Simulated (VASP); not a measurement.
# PbSe (Pm-3m) in VASP: further runs, part 2 of 2

VASP 6.6.1. Earlier steps stand in the parts before.

## 4. Single point, PBE-based screened hybrid with 20 % exact exchange

Input file POSCAR:

```
PbSe
1.0
    3.7843220000      0.0000000000      0.0000000000
    0.0000000000      3.7843220000      0.0000000000
    0.0000000000      0.0000000000      3.7843220000
Pb Se
1 1
Direct
    0.0000000000      0.0000000000      0.0000000000
    0.5000000000      0.5000000000      0.5000000000
```

Input file INCAR.step1:

```
PREC     = Accurate       # precision mode
ENCUT    = 520            # plane-wave cutoff, eV
EDIFF    = 1E-5           # SCF threshold, eV
ISMEAR   = -1             # smearing method
SIGMA    = 0.05           # smearing width, eV
LREAL    = False          # projectors in reciprocal space
LASPH    = True           # aspherical terms in the spheres
NELM     = 80             # most SCF steps
ALGO     = Normal         # electronic algorithm
ISIF     = 2              # what is computed and relaxed
LWAVE    = True           # write WAVECAR
LCHARG   = False          # write CHGCAR
GGA      = PE             # functional
NBANDS   = 17             # bands
```

Input file INCAR.step2:

```
PREC     = Accurate       # precision mode
ENCUT    = 520            # plane-wave cutoff, eV
EDIFF    = 1E-6           # SCF threshold, eV
ISMEAR   = -1             # smearing method
SIGMA    = 0.05           # smearing width, eV
LREAL    = False          # projectors in reciprocal space
LASPH    = True           # aspherical terms in the spheres
NELM     = 80             # most SCF steps
ALGO     = Normal         # electronic algorithm
ISIF     = 2              # what is computed and relaxed
LWAVE    = False          # write WAVECAR
LCHARG   = False          # write CHGCAR
GGA      = PE             # functional
LHFCALC  = True           # exact exchange
AEXX     = 0.2            # exact-exchange fraction
HFSCREEN = 0.2            # screening, 1/A
PRECFOCK = Normal       
ISTART   = 1            
NBANDS   = 17             # bands
```

Input file KPOINTS:

```
regular mesh
0
Gamma
  4 4 4
```

Potentials or basis: VASP PAW PBE potentials, release 64 (Pb_d, Se).

Command:

```
cat potpaw_PBE.64/Pb_d/POTCAR potpaw_PBE.64/Se/POTCAR > POTCAR
cp INCAR.step1 INCAR
mpirun -np 1 vasp_std > vasp.out
cp INCAR.step2 INCAR
mpirun -np 1 vasp_std > vasp.out
```

OUTCAR:

```text
PREC = Accurate
   ENCUT = 520
   EDIFF = 1E-6
   ISMEAR = -1
   LREAL = False
   LASPH = True
   NELM = 80
   ISIF = 2
   GGA = PE
   LHFCALC = True
   AEXX = 0.2
   HFSCREEN = 0.2
   PRECFOCK = Normal
   ISTART = 1

 ion  position               nearest neighbor table
   1  0.000  0.000  0.000-   2 3.28   2 3.28   2 3.28   2 3.28   2 3.28   2 3.28   2 3.28   2 3.28

   2  0.500  0.500  0.500-   1 3.28   1 3.28   1 3.28   1 3.28   1 3.28   1 3.28   1 3.28   1 3.28

  LATTYP: Found a simple cubic cell.
 ALAT       =     3.7843220000

  Lattice vectors:

 A1 = (   3.7843220000,   0.0000000000,   0.0000000000)
 A2 = (   0.0000000000,   3.7843220000,   0.0000000000)
 A3 = (   0.0000000000,   0.0000000000,   3.7843220000)

Analysis of symmetry for initial positions (statically):
=====================================================================
 Subroutine PRICEL returns:
 Original cell was already a primitive cell.

 Routine SETGRP: Setting up the symmetry group for a
 simple cubic supercell.

 Subroutine GETGRP returns: Found 48 space group operations
 (whereof 48 operations were pure point group operations)
 out of a pool of 48 trial point group operations.

The static configuration has the point symmetry O_h .

Analysis of symmetry for dynamics (positions and initial velocities):
=====================================================================
 Subroutine PRICEL returns:
 Original cell was already a primitive cell.

 Routine SETGRP: Setting up the symmetry group for a
 simple cubic supercell.

 Subroutine GETGRP returns: Found 48 space group operations
 (whereof 48 operations were pure point group operations)
 out of a pool of 48 trial point group operations.

The dynamic configuration has the point symmetry O_h .

 Subroutine INISYM returns: Found 48 space group operations
 (whereof 48 operations are pure point group operations),
 and found     1 'primitive' translations

----------------------------------------------------------------------------------------

                                     Primitive cell

  volume of cell :      54.1956

  direct lattice vectors                    reciprocal lattice vectors
     3.784322000  0.000000000  0.000000000     0.264248127  0.000000000  0.000000000
     0.000000000  3.784322000  0.000000000     0.000000000  0.264248127  0.000000000
     0.000000000  0.000000000  3.784322000     0.000000000  0.000000000  0.264248127

  length of vectors
     3.784322000  3.784322000  3.784322000     0.264248127  0.264248127  0.264248127

  position of ions in fractional coordinates (direct lattice)
     0.000000000  0.000000000  0.000000000
     0.500000000  0.500000000  0.500000000

  ion indices of the primitive-cell ions
   primitive index   ion index
                 1           1
                 2           2

----------------------------------------------------------------------------------------

 KPOINTS: regular mesh

Automatic generation of k-mesh.
[... 24 lines left out ...]
  0.250000  0.000000  0.000000      6.000000
  0.500000  0.000000  0.000000      3.000000
  0.250000  0.250000  0.000000     12.000000
  0.500000  0.250000  0.000000     12.000000
  0.500000  0.500000  0.000000      3.000000
  0.250000  0.250000  0.250000      8.000000
  0.500000  0.250000  0.250000     12.000000
  0.500000  0.500000  0.250000      6.000000
  0.500000  0.500000  0.500000      1.000000
   k-points           NKPTS =     10   k-points in BZ     NKDIM =     64   number of bands    NBANDS=     17
   number of dos      NEDOS =    301   number of ions     NIONS =      2
   total plane-waves  NPLWV =  21952
   dimension x,y,z NGX =    28 NGY =   28 NGZ =   28
   dimension x,y,z NGXF=    56 NGYF=   56 NGZF=   56
   ions per type =               1   1
   NGX,Y,Z   is equivalent  to a cutoff of  12.30, 12.30, 12.30 a.u.
   NGXF,Y,Z  is equivalent  to a cutoff of  24.60, 24.60, 24.60 a.u.
 SYSTEM =  unknown system
   PREC   = accura    normal or accurate (medium, high low for compatibility)
   ISTART =      1    job   : 0-new  1-cont  2-samecut
   ICHARG =      0    charge: 1-file 2-atom 10-const
   ISPIN  =      1    spin polarized calculation?
   LNONCOLLINEAR =      F non collinear calculations
   LSORBIT =      F    spin-orbit coupling
   LASPH  =      T    aspherical Exc in radial PAW
   ENCUT  =  520.0 eV  38.22 Ry    6.18 a.u.   7.04  7.04  7.04*2*pi/ulx,y,z
   NELM   =     80;   NELMIN=  2; NELMDL=  0     # of ELM steps
   EDIFF  = 0.1E-05   stopping-criterion for ELM
   LREAL  =      F    real-space projection
   EDIFFG = 0.1E-04   stopping-criterion for IOM
   NSW    =      0    number of steps for IOM
   IBRION =     -1    ionic relax: 0-MD 1-quasi-New 2-CG
   NFREE  =      0    steps in history (QN), initial steepest desc. (CG)
   ISIF   =      2    stress and relaxation
   ISYM   =      3    0-nonsym 1-usesym 2-fastsym
   POTIM  = 0.5000    time-step for ionic-motion
   TEBEG  =    0.0;   TEEND  =   0.0 temperature during run
   PSTRESS=    0.0 pullay stress
   NELECT =      20.0000    total number of electrons
   NUPDOWN=      -1.0000    fix difference up-down
   EMIN   =  10.00;   EMAX   =-10.00  energy-range for DOS
   EFERMI =   0.00;   METHOD = LEGACY
   ISMEAR =    -1;   SIGMA  =   0.05  broadening in eV -4-tet -1-fermi 0-gaus
   EFERMI_NEDOS =   21; number of points for ismear=-14 and -15
   IALGO  =     38    algorithm
   IMIX   =      1    mixing-type and parameters
     AMIX     =   0.40;   BMIX     =  1.00
     AMIX_MAG =   1.60;   BMIX_MAG =  1.00
  volume/ion in A,a.u.               =      27.10       182.87
  Fermi-wavevector in a.u.,A,eV,Ry     =   1.174258  2.219025 18.760817  1.378881
  Thomas-Fermi vector in A             =   2.310658
   LORBIT       =      0    0 simple, 1 ext, 2 COOP (PROOUT), +10 PAW based schemes
   GGA     = PE    functional components
   LHFCALC =     T    Hartree Fock is set to
   PRECFOCK=normal    Normal, Fast or Accurate (Low or Medium for compatibility)
   ENCUT4O =  -1.0   cutoff for four orbital integrals eV
   NKREDX  =     1    reduce k-point grid by
   NKREDY  =     1    reduce k-point grid by
   NKREDZ  =     1    reduce k-point grid by
   AEXX    =    0.2000 exact exchange contribution
   HFSCREEN=    0.2000 screening length (either q_TF or 0.3 A-1)
   HFSCREENC=   0.2000 screening length for correlation (either q_TF or 0.3 A-1)
   ENCUTFOCK=  -1.0 apply spherical cutoff to Coloumb kernel
   IVDW    =     0    specifies the selected vdW correction
   LEPSILON=     F    determine dielectric tensor
   LRPA    =     F    only Hartree local field effects (RPA)
 non-spin polarized calculation
  energy-cutoff  :      520.00
  volume of cell :       54.20
 maximum number of plane-waves:      1492
  NGX = 24; NGY = 24; NGZ = 24

 number of electron      20.0000009 magnetization

 Free energy of the ion-electron system (eV)
  ---------------------------------------------------
  ext. energy  EPLUGINS =         0.00000000
  ---------------------------------------------------
  free energy    TOTEN  =        -8.82275937 eV

  energy without entropy =       -8.81442676  energy(sigma->0) =       -8.81859307

 E-fermi :   5.0108     XC(G=0):  -8.5815

 val. band max:        4.8792114682   @ k =   0.5000   0.2500   0.0000
 cond. band min:       5.0529435377   @ k =   0.5000   0.5000   0.0000
 fundamental gap:      0.1737320694
 Fermi energy:         5.0108155732

 k-point     1 :       0.0000    0.0000    0.0000
  band No.  band energies     occupation
      1     -13.3301      2.00000
      2     -13.3301      2.00000
      3     -13.1828      2.00000
      4     -13.1828      2.00000
      5     -13.1828      2.00000
      6      -9.2135      2.00000
[... 177 lines left out ...]
      4     -13.1378      2.00000
      5     -13.1378      2.00000
      6      -7.0837      2.00000
[... 9 lines left out ...]
     16      19.8408      0.00000
     17      23.4326      0.00000

------------------------ aborting loop because EDIFF is reached ----------------------------------------

  FORCE on cell =-STRESS in cart. coord.  units (eV):
  Direction    XX          YY          ZZ          XY          YZ          ZX
  --------------------------------------------------------------------------------------
  -------------------------------------------------------------------------------------
  Total       -0.2766952     -0.2766952     -0.2766952     -0.0000000     -0.0000000      0.0000000
  in kB       -8.1798983     -8.1798983     -8.1798983     -0.0000000     -0.0000000      0.0000000
  external PRESSURE =      -8.1798983 kB  Pullay stress =       0.0000000 kB

 VOLUME and BASIS-vectors are now :
 -----------------------------------------------------------------------------
  energy-cutoff  :      520.00
  volume of cell :       54.20
      direct lattice vectors                 reciprocal lattice vectors
     3.784322000  0.000000000  0.000000000     0.264248127  0.000000000  0.000000000
     0.000000000  3.784322000  0.000000000     0.000000000  0.264248127  0.000000000
     0.000000000  0.000000000  3.784322000     0.000000000  0.000000000  0.264248127

 POSITION                                       TOTAL-FORCE (eV/Angst)
 -----------------------------------------------------------------------------------
      0.00000      0.00000      0.00000         0.000000      0.000000      0.000000
      1.89216      1.89216      1.89216         0.000000      0.000000      0.000000
 -----------------------------------------------------------------------------------
    total drift:                               -0.000004     -0.000002     -0.000003

  FREE ENERGIE OF THE ION-ELECTRON SYSTEM (eV)
  ---------------------------------------------------
  free  energy   TOTEN  =        -8.8227593687 eV

  energy  without entropy=       -8.8144267614  energy(sigma->0) =       -8.81859307
```

Run time: 7 min. Hardware: 1 thread of Intel Xeon Platinum 8488C (Sapphire Rapids), shared host; peak memory 0.28 GiB.

What came out:

| Property | Result |
| --- | --- |
| Free energy | -8.8228 eV |
| Pressure | -0.8 GPa |
| Band gap on the k mesh | zero (bands 10 and 11 overlap by 0.35 eV) |

Caveat: the k points lie up to 0.42 Å⁻¹ apart; the PAW data sets were made with another functional, which shifts forces and pressure a little; spin-orbit coupling is left out, which moves the levels of the heavy elements.

## 5. Single point, PBE-based screened hybrid with 25 % exact exchange

POSCAR is that of step 4.

Input file INCAR.step1:

```
PREC = Accurate
ENCUT = 520
EDIFF = 1E-5
ISMEAR = -1
SIGMA = 0.05
LREAL = False
LASPH = True
NELM = 80
ALGO = Normal
ISIF = 2
LWAVE = True
LCHARG = False
NBANDS = 17
GGA = PE
```

Input file INCAR.step2:

```
PREC = Accurate
ENCUT = 520
EDIFF = 1E-6
ISMEAR = -1
SIGMA = 0.05
LREAL = False
LASPH = True
NELM = 80
ALGO = Normal
ISIF = 2
LWAVE = False
LCHARG = False
GGA = PE
LHFCALC = True
AEXX = 0.25
HFSCREEN = 0.2
PRECFOCK = Normal
NBANDS = 17
ISTART = 1
```

Input file KPOINTS:

```
Automatic mesh
0
Gamma
  4 4 4
```

Command:

```
cat potpaw_PBE.64/Pb_d/POTCAR potpaw_PBE.64/Se/POTCAR > POTCAR
cp INCAR.step1 INCAR
mpirun -np 1 vasp_std > vasp.out
cp INCAR.step2 INCAR
mpirun -np 1 vasp_std > vasp.out
```

Wall time 6.4 min (1 thread of Intel Xeon Platinum 8488C (Sapphire Rapids), shared host); peak memory 0.27 GiB.

The run converged. Its results:

| Quantity | Value |
| --- | --- |
| Free energy | -9.1340 eV |
| Pressure | -1.1 GPa |
| Band gap on the k mesh | zero (bands 10 and 11 overlap by 0.27 eV) |

Levels at points of the mesh, in eV from the Fermi level:
| k point | band 8 | band 9 | band 10 | band 11 | band 12 | band 13 |
| --- | --- | --- | --- | --- | --- | --- |
| (0.00, 0.00, 0.00) | -1.65 | -1.65 | -1.65 | 5.84 | 5.84 | 7.07 |
| (0.50, 0.00, 0.00) | -0.30 | -0.30 | -0.17 | 0.65 | 4.12 | 4.12 |
| (0.50, 0.50, 0.00) | -4.76 | -4.76 | 0.05 | 4.99 | 4.99 | 5.90 |
| (0.50, 0.50, 0.50) | -2.58 | -2.58 | -2.58 | -0.23 | -0.23 | -0.23 |

Caveat: the k points lie up to 0.42 Å⁻¹ apart; the PAW data sets were made with another functional, which shifts forces and pressure a little; spin-orbit coupling is left out, which moves the levels of the heavy elements.

## 6. Overview

| level | share of exact exchange | gap on the mesh (eV) | pressure (GPa) |
| --- | --- | --- | --- |
| PBE-based screened hybrid with 5 % exact exchange | 0.05 | none | 0.1 |
| PBE-based screened hybrid with 10 % exact exchange | 0.1 | none | -0.2 |
| PBE-based screened hybrid with 20 % exact exchange | 0.2 | none | -0.8 |
| PBE-based screened hybrid with 25 % exact exchange | 0.25 | none | -1.1 |

Alike in all rows: task single point; potentials or basis VASP PAW PBE potentials, release 64 (Pb_d, Se); no spin polarisation; cell as given; k mesh 4 × 4 × 4; cutoff (eV) 520; smearing fermi-dirac 0.05 eV.

Caveats: all runs use coarse meshes; the PAW data sets were made with another functional, which shifts forces and pressure a little; spin-orbit coupling is left out, which moves the levels of the heavy elements.

Total energies depend on the potentials used, so only differences within one code and one set of settings carry meaning.

The gap in the log of VASP goes by the Fermi energy; the results here count the filled bands.